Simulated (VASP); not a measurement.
Input of a VASP 6.6.1 run:

Contents of INCAR:

```
  PREC = Accurate
  ENCUT = 520
  EDIFF = 1E-6
  ISMEAR = -1
  SIGMA = 0.05
  LREAL = F
  LASPH = T
  NELM = 150
  ALGO = Normal
  ISIF = 2
  LWAVE = F
  LCHARG = F
  ISPIN = 2
  MAGMOM = 1.2
  LORBIT = 11
  NUPDOWN = 1.2
  LMAXMIX = 6
  GGA = PS
  NBANDS = 22
```

The input KPOINTS:

```
regular mesh
0
Gamma
  7 7 7
```

File POSCAR:

```
Yb
1.0
    0.0000000000      2.7431000000      2.7431000000
    2.7431000000      0.0000000000      2.7431000000
    2.7431000000      2.7431000000      0.0000000000
Yb
1
Direct
    0.0000000000      0.0000000000      0.0000000000
```

Potentials or basis: VASP PAW PBE potentials, release 64 (Yb).

Run with:

```bash
$ cat potpaw_PBE.64/Yb/POTCAR > POTCAR
$ mpirun -np 1 vasp_std > vasp.out
```

Question: What does it give for the pressure?

Answer: -4.5 GPa.

Caveat: the cell stands under tension; the PAW data sets were made with another functional, which shifts forces and pressure a little; the total moment is fixed, so each spin has its own Fermi level and the state may be an excited one. The state reached can hang on the start; a lower one may exist.

Time and hardware: the PBEsol single point behind this took 1.7 min on one MPI rank of virtual AMD Turin. The host was shared, so the time is rough.
